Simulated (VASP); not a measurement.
# MgZn2TeSe2 (P6/mmm) in VASP: single point with PBE

Aim: the single point of MgZn2TeSe2 with PBE.

All numbers are computed with VASP 6.6.1; they aren't measurements. Logs are shortened: lines on timing, memory, paths and dates and some standing lists are left out, and cuts for length are marked.

## (1) The cell of the first run

It takes space group P6/mmm (No. 191, hexagonal). The conventional cell has a = 5.335 Å, b = 5.335 Å, c = 5.318 Å, α = 90.00°, β = 90.00°, γ = 120.00°. Within 3.5 Å of Mg (site symmetry 6/mmm) lie 2 Te at 2.66 Å and 6 Se at 3.08 Å. Within 3.5 Å of Zn (site symmetry -6m2) lie 2 Se at 2.66 Å and 3 Zn at 3.08 Å and 3 Te at 3.08 Å. Te (site symmetry 6/mmm) has 2 Mg at 2.66 Å and 6 Zn at 3.08 Å within 3.5 Å. Within 3.5 Å of Se (site symmetry -6m2) lie 2 Zn at 2.66 Å and 3 Se at 3.08 Å and 3 Mg at 3.08 Å.

The cell was generated, and may not be a known phase.

## (2) Single point, PBE

INCAR reads:

```
PREC = Accurate ; ENCUT = 600
EDIFF = 1E-6 ; ISMEAR = 0
SIGMA = 0.15 ; LREAL = F
LASPH = T ; NELM = 120
ALGO = Normal ; ISIF = 2
LWAVE = F ; LCHARG = F
GGA = PE ; NBANDS = 31
GGA_COMPAT = F
```

KPOINTS reads:

```
regular mesh
0
Gamma
  3 3 2
```

POSCAR reads:

```
MgZn2TeSe2
1.0
    5.3346660285      0.0000000000      0.0000000000
   -2.6673330143      4.6199563014      0.0000000000
    0.0000000000      0.0000000000      5.3180021797
Mg Zn Te Se
1 2 1 2
Direct
    0.0000000000      0.0000000000      0.5000000000
    0.3333333333      0.6666666667      0.0000000000
    0.6666666667      0.3333333333      0.0000000000
    0.0000000000      0.0000000000      0.0000000000
    0.3333333333      0.6666666667      0.5000000000
    0.6666666667      0.3333333333      0.5000000000
```

Potentials or basis: VASP PAW PBE potentials, release 64 (Mg, Zn, Te, Se).

Run with:

```sh
cat potpaw_PBE.64/Mg/POTCAR potpaw_PBE.64/Zn/POTCAR potpaw_PBE.64/Te/POTCAR potpaw_PBE.64/Se/POTCAR > POTCAR
mpirun -np 1 vasp_std > vasp.out
```

OUTCAR:

```text
PREC = Accurate
   ENCUT = 600
   EDIFF = 1E-6
   ISMEAR = 0
   LREAL = F
   LASPH = T
   NELM = 120
   ISIF = 2
   GGA = PE

 ion  position               nearest neighbor table
   1  0.000  0.000  0.500-   4 2.66   4 2.66   6 3.08   5 3.08   6 3.08   5 3.08   6 3.08   5 3.08

   2  0.333  0.667  0.000-   5 2.66   5 2.66   4 3.08   4 3.08   4 3.08
   3  0.667  0.333  0.000-   6 2.66   6 2.66   4 3.08   4 3.08   4 3.08
   4  0.000  0.000  0.000-   1 2.66   1 2.66   3 3.08   2 3.08   3 3.08   2 3.08   3 3.08   2 3.08

   5  0.333  0.667  0.500-   2 2.66   2 2.66   1 3.08   1 3.08   1 3.08
   6  0.667  0.333  0.500-   3 2.66   3 2.66   1 3.08   1 3.08   1 3.08

  LATTYP: Found a hexagonal cell.
 ALAT       =     5.3346660285
 C/A-ratio  =     0.9968763089

  Lattice vectors:

 A1 = (   5.3346660285,   0.0000000000,   0.0000000000)
 A2 = (  -2.6673330143,   4.6199563014,   0.0000000000)
 A3 = (   0.0000000000,   0.0000000000,   5.3180021797)

Analysis of symmetry for initial positions (statically):
=====================================================================
 Subroutine PRICEL returns:
 Original cell was already a primitive cell.

 Routine SETGRP: Setting up the symmetry group for a
 hexagonal supercell.

 Subroutine GETGRP returns: Found 24 space group operations
 (whereof 24 operations were pure point group operations)
 out of a pool of 24 trial point group operations.

The static configuration has the point symmetry D_6h.

Analysis of symmetry for dynamics (positions and initial velocities):
=====================================================================
 Subroutine PRICEL returns:
 Original cell was already a primitive cell.

 Routine SETGRP: Setting up the symmetry group for a
 hexagonal supercell.

 Subroutine GETGRP returns: Found 24 space group operations
 (whereof 24 operations were pure point group operations)
 out of a pool of 24 trial point group operations.

The dynamic configuration has the point symmetry D_6h.

 Subroutine INISYM returns: Found 24 space group operations
 (whereof 24 operations are pure point group operations),
 and found     1 'primitive' translations

----------------------------------------------------------------------------------------

                                     Primitive cell

  volume of cell :     131.0671

  direct lattice vectors                    reciprocal lattice vectors
     5.334666029  0.000000000  0.000000000     0.187453159  0.108226132  0.000000000
    -2.667333014  4.619956301  0.000000000     0.000000000  0.216452264  0.000000000
     0.000000000  0.000000000  5.318002180     0.000000000  0.000000000  0.188040540

  length of vectors
     5.334666029  5.334666029  5.318002180     0.216452264  0.216452264  0.188040540

  position of ions in fractional coordinates (direct lattice)
     0.000000000  0.000000000  0.500000000
     0.333333333  0.666666667  0.000000000
     0.666666667  0.333333333  0.000000000
     0.000000000  0.000000000  0.000000000
     0.333333333  0.666666667  0.500000000
     0.666666667  0.333333333  0.500000000

  ion indices of the primitive-cell ions
   primitive index   ion index
                 1           1
                 2           2
                 3           3
                 4           4
                 5           5
                 6           6

----------------------------------------------------------------------------------------

 KPOINTS: regular mesh

Automatic generation of k-mesh.
 Grid dimensions read from file:
 generate k-points for:    3    3    2

 Generating k-lattice:

  Cartesian coordinates                     Fractional coordinates (reciprocal lattice)
     0.062484386  0.036075377  0.000000000     0.333333333  0.000000000  0.000000000
     0.000000000  0.072150755  0.000000000     0.000000000  0.333333333  0.000000000
     0.000000000  0.000000000  0.094020270     0.000000000  0.000000000  0.500000000

  Length of vectors
     0.072150755  0.072150755  0.094020270

  Shift w.r.t. Gamma in fractional coordinates (k-lattice)
     0.000000000  0.000000000  0.000000000

 Subroutine IBZKPT returns following result:
 ===========================================

 Found      6 irreducible k-points:

 Following reciprocal coordinates:
            Coordinates               Weight
  0.000000  0.000000  0.000000      1.000000
  0.333333  0.000000  0.000000      6.000000
  0.333333  0.333333  0.000000      2.000000
  0.000000  0.000000  0.500000      1.000000
  0.333333  0.000000  0.500000      6.000000
  0.333333  0.333333  0.500000      2.000000
   k-points           NKPTS =      6   k-points in BZ     NKDIM =      6   number of bands    NBANDS=     31
   number of dos      NEDOS =    301   number of ions     NIONS =      6
   total plane-waves  NPLWV =  96768
   dimension x,y,z NGX =    48 NGY =   48 NGZ =   42
   dimension x,y,z NGXF=    96 NGYF=   96 NGZF=   84
   ions per type =               1   2   1   2
   NGX,Y,Z   is equivalent  to a cutoff of  14.96, 14.96, 13.13 a.u.
   NGXF,Y,Z  is equivalent  to a cutoff of  29.92, 29.92, 26.26 a.u.
 SYSTEM =  unknown system
   PREC   = accura    normal or accurate (medium, high low for compatibility)
   ISTART =      0    job   : 0-new  1-cont  2-samecut
   ICHARG =      2    charge: 1-file 2-atom 10-const
   ISPIN  =      1    spin polarized calculation?
   LNONCOLLINEAR =      F non collinear calculations
   LSORBIT =      F    spin-orbit coupling
   LASPH  =      T    aspherical Exc in radial PAW
   ENCUT  =  600.0 eV  44.10 Ry    6.64 a.u.  10.65 10.65 10.62*2*pi/ulx,y,z
   NELM   =    120;   NELMIN=  2; NELMDL= -5     # of ELM steps
   EDIFF  = 0.1E-05   stopping-criterion for ELM
   LREAL  =      F    real-space projection
   EDIFFG = 0.1E-04   stopping-criterion for IOM
   NSW    =      0    number of steps for IOM
   IBRION =     -1    ionic relax: 0-MD 1-quasi-New 2-CG
   NFREE  =      0    steps in history (QN), initial steepest desc. (CG)
   ISIF   =      2    stress and relaxation
   ISYM   =      2    0-nonsym 1-usesym 2-fastsym
   POTIM  = 0.5000    time-step for ionic-motion
   TEBEG  =    0.0;   TEEND  =   0.0 temperature during run
   PSTRESS=    0.0 pullay stress
   NELECT =      44.0000    total number of electrons
   NUPDOWN=      -1.0000    fix difference up-down
   EMIN   =  10.00;   EMAX   =-10.00  energy-range for DOS
   EFERMI =   0.00;   METHOD = LEGACY
   ISMEAR =     0;   SIGMA  =   0.15  broadening in eV -4-tet -1-fermi 0-gaus
   EFERMI_NEDOS =   21; number of points for ismear=-14 and -15
   IALGO  =     38    algorithm
   IMIX   =      4    mixing-type and parameters
     AMIX     =   0.40;   BMIX     =  1.00
     AMIX_MAG =   1.60;   BMIX_MAG =  1.00
  volume/ion in A,a.u.               =      21.84       147.41
  Fermi-wavevector in a.u.,A,eV,Ry     =   1.137788  2.150107 17.613566  1.294561
  Thomas-Fermi vector in A             =   2.274492
   LORBIT       =      0    0 simple, 1 ext, 2 COOP (PROOUT), +10 PAW based schemes
   GGA     = PE    functional components
   LHFCALC =     F    Hartree Fock is set to
   AEXX    =    0.0000 exact exchange contribution
   IVDW    =     0    specifies the selected vdW correction
   LEPSILON=     F    determine dielectric tensor
   LRPA    =     F    only Hartree local field effects (RPA)
 non-spin polarized calculation
 Gauss-broadening in eV      SIGMA  =   0.15
  energy-cutoff  :      600.00
  volume of cell :      131.07
 maximum number of plane-waves:      4377
 NGX is ok and might be reduce to    42

 number of electron      43.9999987 magnetization

 Free energy of the ion-electron system (eV)
  ---------------------------------------------------
  ext. energy  EPLUGINS =         0.00000000
  ---------------------------------------------------
  free energy    TOTEN  =       -15.47373411 eV

  energy without entropy =      -15.43028573  energy(sigma->0) =      -15.45200992

 E-fermi :   4.3058     XC(G=0):  -9.8994

 val. band max:        4.2627154302   @ k =   0.3333   0.0000   0.5000
 cond. band min:       4.6650536186   @ k =   0.0000   0.0000   0.5000
 fundamental gap:      0.4023381883
 Fermi energy:         4.3057957878

 k-point     1 :       0.0000    0.0000    0.0000
  band No.  band energies     occupation
      1      -9.5126      2.00000
      2      -7.3745      2.00000
      3      -7.2915      2.00000
      4      -3.2571      2.00000
      5      -3.2571      2.00000
      6      -3.1879      2.00000
[... 23 lines left out ...]
     30      10.4043      0.00000
     31      10.4043      0.00000

 k-point     2 :       0.3333    0.0000    0.0000
  band No.  band energies     occupation
      1      -9.0700      2.00000
      2      -7.8660      2.00000
      3      -7.3779      2.00000
      4      -3.3497      2.00000
      5      -3.3024      2.00000
      6      -3.1848      2.00000
[... 23 lines left out ...]
     30      10.4275      0.00000
     31      10.5443      0.00000

 k-point     3 :       0.3333    0.3333    0.0000
  band No.  band energies     occupation
      1      -8.4492      2.00000
      2      -8.4492      2.00000
      3      -7.5033      2.00000
      4      -3.2515      2.00000
      5      -3.2293      2.00000
      6      -3.2293      2.00000
[... 23 lines left out ...]
     30      10.4374      0.00000
     31      10.7246      0.00000

 k-point     4 :       0.0000    0.0000    0.5000
  band No.  band energies     occupation
      1      -9.2283      2.00000
      2      -7.6899      2.00000
      3      -7.1408      2.00000
      4      -3.3696      2.00000
      5      -3.2506      2.00000
      6      -3.2506      2.00000
[... 23 lines left out ...]
     30      10.3625      0.00000
     31      10.9039      0.00000

 k-point     5 :       0.3333    0.0000    0.5000
  band No.  band energies     occupation
      1      -8.8544      2.00000
      2      -7.6893      2.00000
      3      -7.4918      2.00000
      4      -3.3575      2.00000
      5      -3.3018      2.00000
      6      -3.3008      2.00000
[... 23 lines left out ...]
     30       9.6418      0.00000
     31       9.9230      0.00000

 k-point     6 :       0.3333    0.3333    0.5000
  band No.  band energies     occupation
      1      -8.3071      2.00000
      2      -8.3071      2.00000
      3      -7.3870      2.00000
      4      -3.2998      2.00000
      5      -3.2998      2.00000
      6      -3.2941      2.00000
[... 23 lines left out ...]
     30      10.2047      0.00000
     31      10.2047      0.00000

------------------------ aborting loop because EDIFF is reached ----------------------------------------

  FORCE on cell =-STRESS in cart. coord.  units (eV):
  Direction    XX          YY          ZZ          XY          YZ          ZX
  --------------------------------------------------------------------------------------
  -------------------------------------------------------------------------------------
  Total       -0.1307360     -0.1307360      0.3409171      0.0000000      0.0000000      0.0000000
  in kB       -1.5981301     -1.5981301      4.1674058      0.0000000      0.0000000      0.0000000
  external PRESSURE =       0.3237152 kB  Pullay stress =       0.0000000 kB

 VOLUME and BASIS-vectors are now :
 -----------------------------------------------------------------------------
  energy-cutoff  :      600.00
  volume of cell :      131.07
      direct lattice vectors                 reciprocal lattice vectors
     5.334666029  0.000000000  0.000000000     0.187453159  0.108226132  0.000000000
    -2.667333014  4.619956301  0.000000000     0.000000000  0.216452264  0.000000000
     0.000000000  0.000000000  5.318002180     0.000000000  0.000000000  0.188040540

 POSITION                                       TOTAL-FORCE (eV/Angst)
 -----------------------------------------------------------------------------------
      0.00000      0.00000      2.65900        -0.000000      0.000000      0.000000
     -0.00000      3.07997      0.00000         0.000000      0.000000     -0.000000
      2.66733      1.53999      0.00000        -0.000000      0.000000      0.000000
      0.00000      0.00000      0.00000        -0.000000      0.000000      0.000000
     -0.00000      3.07997      2.65900        -0.000000     -0.000000      0.000000
      2.66733      1.53999      2.65900         0.000000      0.000000      0.000000
 -----------------------------------------------------------------------------------
    total drift:                               -0.000000      0.000000      0.000000

  FREE ENERGIE OF THE ION-ELECTRON SYSTEM (eV)
  ---------------------------------------------------
  free  energy   TOTEN  =       -15.4737341079 eV

  energy  without entropy=      -15.4302857287  energy(sigma->0) =      -15.45200992
```

Wall time 29 s (1 thread of Intel Xeon 8481C, shared host); peak memory 0.31 GiB.

What came out:

```
Free energy            : -15.4737 eV
Pressure               : 0.0 GPa
Band gap on the k mesh : zero (bands 22 and 23 overlap by 1.48 eV)
```

Levels at points of the mesh, in eV from the Fermi level:
| k point | band 18 | band 19 | band 20 | band 21 | band 22 | band 23 | band 24 | band 25 | band 26 | band 27 |
| --- | --- | --- | --- | --- | --- | --- | --- | --- | --- | --- |
| (0.00, 0.00, 0.00) | -3.27 | -3.27 | -2.16 | -2.08 | -0.34 | -0.34 | 0.50 | 1.31 | 1.57 | 1.57 |
| (0.00, 0.00, 0.50) | -3.01 | -2.77 | -2.77 | -1.41 | -1.41 | 0.36 | 0.36 | 0.88 | 2.96 | 4.25 |

Caveat: the k points lie up to 0.59 Å⁻¹ apart, too coarse for converged energies and pressures of a metal; spin-orbit coupling is left out, which moves the levels of the heavy elements.

The gap in the log of VASP goes by the Fermi energy; the results here count the filled bands.